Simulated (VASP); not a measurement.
Wanted: the native input for a VASP 6.6.1 run.

| Quantity | Value |
| --- | --- |
| Task | single point |
| Functional | PBE |
| Potentials or basis | VASP PAW PBE potentials, release 64 (Bi_d, Se) |
| Cutoff | 520 eV |
| k mesh | 6 × 6 × 6 |
| Occupations | gaussian, width 0.02 eV |
| Spin | no spin polarisation |
| Dipole correction | no |
| Further INCAR settings | ALGO = Normal; EDIFF = 1e-07; NBANDS = 32 |

The structure of Bi2Se3 lies in POSCAR:

```
Bi2Se3
1.0
    2.0107992367      1.1609354806     10.0844432602
   -2.0107992367      1.1609354806     10.0844432602
    0.0000000000     -2.5510211431     10.1108233557
Bi Se
2 3
Direct
    0.3971586983      0.3971586983      0.3954873408
    0.6028413017      0.6028413017      0.6045126592
    0.0000000000      0.0000000000      0.0000000000
    0.2172131716      0.2172131716      0.2225680567
    0.7827868284      0.7827868284      0.7774319433
```

This cell differs from its parent crystal: biaxial strain in the a-b plane: -4.0 %.

One way to write it, as run:

INCAR

```
SYSTEM = Bi2Se3
  PREC = Accurate
  ENCUT = 520
  EDIFF = 1E-7
  ISMEAR = 0
  SIGMA = 0.02
  LREAL = .FALSE.
  LASPH = .TRUE.
  NELM = 80
  ALGO = Normal
  ISIF = 2
  LWAVE = .FALSE.
  LCHARG = .FALSE.
  GGA = PE
  NBANDS = 32
```

KPOINTS

```
Automatic mesh
0
G
  6 6 6
  0 0 0
```

Potentials or basis: VASP PAW PBE potentials, release 64 (Bi_d, Se).

The run is started by

```sh
$ cat potpaw_PBE.64/Bi_d/POTCAR potpaw_PBE.64/Se/POTCAR > POTCAR
$ mpirun -np 1 vasp_std > vasp.out
```

Results of the run:

- Pressure: 1.9 GPa
- Largest force: 0.324 eV/Å
- Band gap on the k mesh: 0.44 eV (least direct gap 0.46 eV)

Caveat: the cell differs from its parent crystal (biaxial strain in the a-b plane: -4.0 %); spin-orbit coupling is left out, which moves the levels of the heavy elements.

Run time: 48 min on 1 thread of Oxide Virtual Turin-like Processor, with other jobs on the host, peak memory 1 GiB.
